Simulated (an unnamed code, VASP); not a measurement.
## GaN: VASP beside the unnamed code

Contents of POSCAR:

```
GaN
1.0
    0.0000000000      3.1765598033      2.7264902429
    1.6177140463      0.0000000000      2.7264902429
    1.6177140463      3.1765598033      0.0000000000
Ga N
1 1
Direct
    0.0026923608      0.0026923608      0.9973076392
    0.6640076292      0.6640076292      0.3359923708
```

The input INCAR.step1:

```
SYSTEM = GaN
PREC = Accurate
ENCUT = 600
ISMEAR = 0
SIGMA = 0.02
LREAL = .False.
LASPH = .True.
NELM = 60
GGA = PE
ALGO = Normal
EDIFF = 1E-4
LWAVE = .True.
LCHARG = .False.
```

Contents of INCAR.step2:

```
SYSTEM = GaN
PREC = Accurate
ENCUT = 600
EDIFF = 1E-6
ISMEAR = 0
SIGMA = 0.02
LREAL = .False.
LASPH = .True.
NELM = 60
ALGO = Normal
ISIF = 3
LWAVE = .False.
LCHARG = .False.
METAGGA = R2SCAN
LMIXTAU = .True.
IBRION = 2
NSW = 80
EDIFFG = -0.01
ISTART = 1
```

KPOINTS

```
Automatic mesh
0
Gamma
  10 10 10
  0 0 0
```

Input for the unnamed code:

```yaml
crystal:
  lattice:
    - [0.0, 3.1765598033, 2.7264902429]
    - [1.6177140463, 0.0, 2.7264902429]
    - [1.6177140463, 3.1765598033, 0.0]
  atoms:
    - { symbol: Ga, position: [0.0026923608, 0.0026923608, 0.9973076392] }
    - { symbol: "N", position: [0.6640076292, 0.6640076292, 0.3359923708] }
basis:
  ecutwfc: 500
kpoints:
  mp_grid: { grid: [10, 10, 10] }
hamiltonian:
  xc: r2scan
scf:
  occupations: { method: gaussian, width: 0.02 }
output:
  forces: true
  stress: true
  eigenvalues: true
relax:
  adjacent_minimum: "off"
  f_tol: 0.01
  max_steps: 60
  cell: { stress_tol: 0.1 }
```

Alike in both runs: task relaxation of cell and atoms; functional r2SCAN; k mesh 10 × 10 × 10; occupations gaussian, width 0.02 eV; no spin polarisation.

|  | VASP | unnamed code |
| --- | --- | --- |
| version | VASP 6.6.1 | unnamed code |
| potentials or method | VASP PAW PBE potentials, release 64 (Ga_d, N), cutoff 600 eV | scalar-relativistic, plane waves, PAW |
| valence electrons in the cell | 18 | 18 |

```tsv
	VASP	unnamed code	unnamed code less VASP
gap on the k mesh at the Fermi level, each at its own relaxed structure (eV)	1.32	1.40	+0.078
relaxed volume (Å³/atom)	13.91	14.02	+0.104
relaxed cell length with the largest relative difference (Å)	3.533	3.565	+0.0325
```

VASP's potentials were made for PBE, not for r2SCAN.

Run times:

|  | VASP | unnamed code |
| --- | --- | --- |
| wall time | not given | 30 s |
| run on | 1 core | 1 thread |
| processor | AMD EPYC 7R43 (Zen 3) | not recorded |
| launch command | `mpirun -np 1 vasp_std > vasp.out` | `dft run input.yaml --threads 1 --pin off --max-ram 1331MiB --backend cpu --events-out ev --progress --plain --runs-dir out` |

Each time is that of a single run on a host shared with other jobs, which can slow it. The unnamed code's time covers its whole relaxation, of 3 steps. The unnamed code was a development build.
